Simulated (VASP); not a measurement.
# HfO2 (Fm-3m) in VASP: a series of runs

The runs below take HfO2 through vibrations by perturbation theory, with PBEsol.

All numbers are computed with VASP 6.6.1; they aren't measurements. Logs are shortened: lines on timing, memory, paths and dates and some standing lists are left out, and cuts for length are marked.

## 1. The cell of the first run

The structure is cubic, space group Fm-3m (No. 225). Conventional cell: a = 5.010 Å, b = 5.010 Å, c = 5.010 Å, α = 90.00°, β = 90.00°, γ = 90.00°. Within 2.9 Å of Hf (site symmetry m-3m) lie 8 O at 2.17 Å. O (site symmetry -43m) has 4 Hf at 2.17 Å and 6 O at 2.50 Å within 2.9 Å.

## 2. Vibrations by perturbation theory, PBEsol (10.48 Å³/atom)

INCAR reads:

```
SYSTEM = HfO2
  ALGO = Normal
  EDIFF = 1E-8
  ENCUT = 520
  GGA = PS
  IBRION = 8
  ISIF = 2
  ISMEAR = 0
  LASPH = .True.
  LCHARG = .False.
  LEPSILON = .True.
  LREAL = .False.
  LWAVE = .False.
  NELM = 60
  NSW = 1
  PREC = Accurate
  SIGMA = 0.01
```

KPOINTS reads:

```
k-points
0
Gamma
  8 8 8
  0 0 0
```

POSCAR reads:

```
HfO2
1.0
    0.0000000000      2.5049537736      2.5049537736
    2.5049537736      0.0000000000      2.5049537736
    2.5049537736      2.5049537736      0.0000000000
Hf O
1 2
Direct
    0.0000000000      0.0000000000      0.0000000000
    0.2500000000      0.2500000000      0.2500000000
    0.7500000000      0.7500000000      0.7500000000
```

Potentials or basis: VASP PAW PBE potentials, release 64 (Hf_pv, O).

Started as:

```
cat potpaw_PBE.64/Hf_pv/POTCAR potpaw_PBE.64/O/POTCAR > POTCAR
mpirun -np 1 vasp_std > vasp.out
```

OUTCAR:

```text
SYSTEM = HfO2
   EDIFF = 1E-8
   ENCUT = 520
   GGA = PS
   IBRION = 8
   ISIF = 2
   ISMEAR = 0
   LASPH = .True.
   LEPSILON = .True.
   LREAL = .False.
   NELM = 60
   NSW = 1
   PREC = Accurate

 ion  position               nearest neighbor table
   1  0.000  0.000  0.000-   3 2.17   3 2.17   3 2.17   2 2.17   3 2.17   2 2.17   2 2.17   2 2.17

   2  0.250  0.250  0.250-   1 2.17   1 2.17   1 2.17   1 2.17
   3  0.750  0.750  0.750-   1 2.17   1 2.17   1 2.17   1 2.17

  LATTYP: Found a face centered cubic cell.
 ALAT       =     5.0099075472

  Lattice vectors:

 A1 = (   0.0000000000,   2.5049537736,   2.5049537736)
 A2 = (   2.5049537736,   0.0000000000,   2.5049537736)
 A3 = (   2.5049537736,   2.5049537736,   0.0000000000)

Analysis of symmetry for initial positions (statically):
=====================================================================
 Subroutine PRICEL returns:
 Original cell was already a primitive cell.

 Routine SETGRP: Setting up the symmetry group for a
 face centered cubic supercell.

 Subroutine GETGRP returns: Found 48 space group operations
 (whereof 48 operations were pure point group operations)
 out of a pool of 48 trial point group operations.

The static configuration has the point symmetry O_h .

Analysis of symmetry for dynamics (positions and initial velocities):
=====================================================================
 Subroutine PRICEL returns:
 Original cell was already a primitive cell.

 Routine SETGRP: Setting up the symmetry group for a
 face centered cubic supercell.

 Subroutine GETGRP returns: Found 48 space group operations
 (whereof 48 operations were pure point group operations)
 out of a pool of 48 trial point group operations.

The dynamic configuration has the point symmetry O_h .

 Subroutine INISYM returns: Found 48 space group operations
 (whereof 48 operations are pure point group operations),
 and found     1 'primitive' translations

----------------------------------------------------------------------------------------

                                     Primitive cell

  volume of cell :      31.4361

  direct lattice vectors                    reciprocal lattice vectors
     0.000000000  2.504953774  2.504953774    -0.199604482  0.199604482  0.199604482
     2.504953774  0.000000000  2.504953774     0.199604482 -0.199604482  0.199604482
     2.504953774  2.504953774  0.000000000     0.199604482  0.199604482 -0.199604482

  length of vectors
     3.542539600  3.542539600  3.542539600     0.345725104  0.345725104  0.345725104

  position of ions in fractional coordinates (direct lattice)
     0.000000000  0.000000000  0.000000000
     0.250000000  0.250000000  0.250000000
     0.750000000  0.750000000  0.750000000

  ion indices of the primitive-cell ions
   primitive index   ion index
                 1           1
                 2           2
                 3           3

----------------------------------------------------------------------------------------

 KPOINTS: k-points

Automatic generation of k-mesh.
 Grid dimensions read from file:
[... 599 lines left out ...]

--------------------------------------- Ionic step        3  -------------------------------------------

------------------------ aborting loop because EDIFF is reached ----------------------------------------

 PIEZOELECTRIC TENSOR FIELD DIRECTION 3  (e Angst)
 -----------------------------------------------------------------------------
     0.00002  0.00000  0.00000           ( -0.00001  0.00000  0.00000)
     0.00000  0.00002  0.00000           (  0.00000 -0.00001  0.00000)
    -0.00000  0.00000 -0.00043           (  0.00000  0.00000  0.00000)

 PIEZOELECTRIC TENSOR FIELD DIRECTION 3  (C/m^2)
 -----------------------------------------------------------------------------
     0.00001  0.00000  0.00000
     0.00000  0.00001  0.00000
    -0.00000  0.00000 -0.00022

--------------------------------------- Ionic step        4  -------------------------------------------

------------------------ aborting loop because EDIFF is reached ----------------------------------------

[... ionic steps 5 to 6 ...]

--------------------------------------- Ionic step        7  -------------------------------------------

 Free energy of the ion-electron system (eV)
  ---------------------------------------------------
  ---------------------------------------------------
  free energy    TOTEN  =        -0.36589794 eV

  energy without entropy =       -0.36589794

------------------------ aborting loop because EDIFF is reached ----------------------------------------

 INTERNAL STRAIN TENSOR  FOR ION    2  DIRECTION 1   (eV/Angst):
 -----------------------------------------------------------------------------
    -0.00105  0.00000  0.00000
     0.00000  0.00066 -8.45616
     0.00000 -8.45616  0.00066

 MACROSCOPIC STATIC DIELECTRIC TENSOR (including local field effects in DFT)
 ------------------------------------------------------
           5.311203    -0.000000     0.000000
          -0.000000     5.311203     0.000000
          -0.000000     0.000000     5.311203
 ------------------------------------------------------

 PIEZOELECTRIC TENSOR (including local field effects)  for field in x, y, z        (e  Angst)
          XX          YY          ZZ          XY          YZ          ZX
  --------------------------------------------------------------------------------
  x     0.00000     0.00000     0.00000     0.00000     0.00000     0.00000
  y     0.00000     0.00000     0.00000     0.00000     0.00000     0.00000
  z     0.00000     0.00000     0.00000     0.00000     0.00000     0.00000

 PIEZOELECTRIC TENSOR (including local field effects)  for field in x, y, z        (C/m^2)
          XX          YY          ZZ          XY          YZ          ZX
  --------------------------------------------------------------------------------
  x     0.00000     0.00000     0.00000     0.00000     0.00000     0.00000
  y     0.00000     0.00000     0.00000     0.00000     0.00000     0.00000
  z     0.00000     0.00000     0.00000     0.00000     0.00000     0.00000

 BORN EFFECTIVE CHARGES (including local field effects) (in |e|, cummulative output)
 ---------------------------------------------------------------------------------
 ion    1
    1     5.53052     0.00000     0.00000
    2     0.00000     5.53052     0.00000
    3     0.00000     0.00000     5.53052
 ion    2
    1    -2.76526     0.00000     0.00000
    2     0.00000    -2.76526     0.00000
    3     0.00000     0.00000    -2.76526
 ion    3
    1    -2.76526     0.00000     0.00000
    2     0.00000    -2.76526     0.00000
    3     0.00000     0.00000    -2.76526

 INTERNAL STRAIN TENSOR FOR ION    3 for displacements in x,y,z  (eV/Angst):
          X           Y           Z          XY          YZ          ZX
  --------------------------------------------------------------------------------
  x     0.00000     0.00000     0.00000     0.00000     8.45616     0.00000
  y     0.00000     0.00000     0.00000     0.00000     0.00000     8.45616
  z     0.00000     0.00000     0.00000     8.45616     0.00000     0.00000

 SECOND DERIVATIVES (NOT SYMMETRIZED)
 ------------------------------------
               1X          1Y          1Z          2X          2Y          2Z          3X          3Y          3Z
  1X    -6.453527    0.000000    0.000000    3.226764    0.000000    0.000000    3.226764    0.000000    0.000000
  1Y     0.000000   -6.453527    0.000000    0.000000    3.226764    0.000000    0.000000    3.226764    0.000000
  1Z     0.000000    0.000000   -6.453527    0.000000    0.000000    3.226764    0.000000    0.000000    3.226764
  2X     3.219856    0.000000    0.000000  -12.034160    0.000000    0.000000    8.814304    0.000000    0.000000
  2Y     0.000000    3.219856    0.000000    0.000000  -12.034160    0.000000    0.000000    8.814304    0.000000
  2Z     0.000000    0.000000    3.219856    0.000000    0.000000  -12.034160    0.000000    0.000000    8.814304
  3X     3.219856    0.000000    0.000000    8.814304    0.000000    0.000000  -12.034160    0.000000    0.000000
  3Y     0.000000    3.219856    0.000000    0.000000    8.814304    0.000000    0.000000  -12.034160    0.000000
  3Z     0.000000    0.000000    3.219856    0.000000    0.000000    8.814304    0.000000    0.000000  -12.034160

 Eigenvectors and eigenvalues of the dynamical matrix
 ----------------------------------------------------

   1 f  =   17.845461 THz   112.126336 2PiTHz  595.260493 cm-1    73.802862 meV
             X         Y         Z           dx          dy          dz
      0.000000  0.000000  0.000000    -0.000000    0.000000   -0.000000
      1.252477  1.252477  1.252477     0.706666   -0.024960    0.000000
      3.757431  3.757431  3.757431    -0.706666    0.024960    0.000000
[... 43 lines left out ...]
   9 f/i=    0.002933 THz     0.018427 2PiTHz    0.097824 cm-1     0.012129 meV
             X         Y         Z           dx          dy          dz
      0.000000  0.000000  0.000000    -0.464036    0.786338   -0.118491
      1.252477  1.252477  1.252477    -0.139082    0.235683   -0.035514
      3.757431  3.757431  3.757431    -0.139082    0.235683   -0.035514

--------------------------------------------------------------------------------------------------------

 MACROSCOPIC STATIC DIELECTRIC TENSOR IONIC CONTRIBUTION
 ------------------------------------------------------
          27.301185    -0.000000     0.000000
           0.000000    27.301185    -0.000000
           0.000000    -0.000000    27.301185
 ------------------------------------------------------

 ELASTIC MODULI CONTR FROM IONIC RELAXATION (kBar)
 Direction    XX          YY          ZZ          XY          YZ          ZX
 --------------------------------------------------------------------------------
 XX           0.0000      0.0000      0.0000      0.0000      0.0000      0.0000
 YY           0.0000      0.0000      0.0000      0.0000      0.0000      0.0000
 ZZ           0.0000      0.0000      0.0000      0.0000      0.0000      0.0000
 XY           0.0000      0.0000      0.0000   -349.6098     -0.0000     -0.0000
 YZ           0.0000      0.0000      0.0000     -0.0000   -349.6098      0.0000
 ZX           0.0000      0.0000      0.0000     -0.0000      0.0000   -349.6098
 --------------------------------------------------------------------------------

 PIEZOELECTRIC TENSOR IONIC CONTR  for field in x, y, z        (C/m^2)
          XX          YY          ZZ          XY          YZ          ZX
  --------------------------------------------------------------------------------
  x     0.00000     0.00000     0.00000    -0.00000    -0.00000    -0.00000
  y     0.00000     0.00000     0.00000    -0.00000    -0.00000     0.00000
  z     0.00000     0.00000     0.00000    -0.00000    -0.00000    -0.00000
```

Wall time 5.8 min (1 thread of AMD EPYC 7R43 (Zen 3), shared host); peak memory 0.25 GiB.

What came out:

* Electronic dielectric tensor (diagonal): 5.31
* Born charges (mean of the diagonal): Hf +5.53; O -2.77 e
* Highest phonon frequency at Γ, LO-TO splitting left out: 595 cm⁻¹

Phonon frequencies in cm⁻¹ (negative: imaginary):
```csv
q point,frequencies
"(0.000, 0.000, 0.000)",0 0 0 254 254 254 595 595 595
```

Electronic dielectric tensor:
```
5.31 0.00 0.00
0.00 5.31 0.00
0.00 0.00 5.31
```

Born effective charge tensors (e):
atom 1, Hf
```
5.53 0.00 0.00
0.00 5.53 0.00
0.00 0.00 5.53
```
atom 2, O
```
-2.77  0.00  0.00
 0.00 -2.77  0.00
 0.00  0.00 -2.77
```
atom 3, O
```
-2.77  0.00  0.00
 0.00 -2.77  0.00
 0.00  0.00 -2.77
```

Caveat: the cell stands under pressure or tension, which shifts response properties; the PAW data sets were made with another functional, which shifts forces and pressure a little; spin-orbit coupling is left out, which moves the levels of the heavy elements.

[end of part 1 of 2]
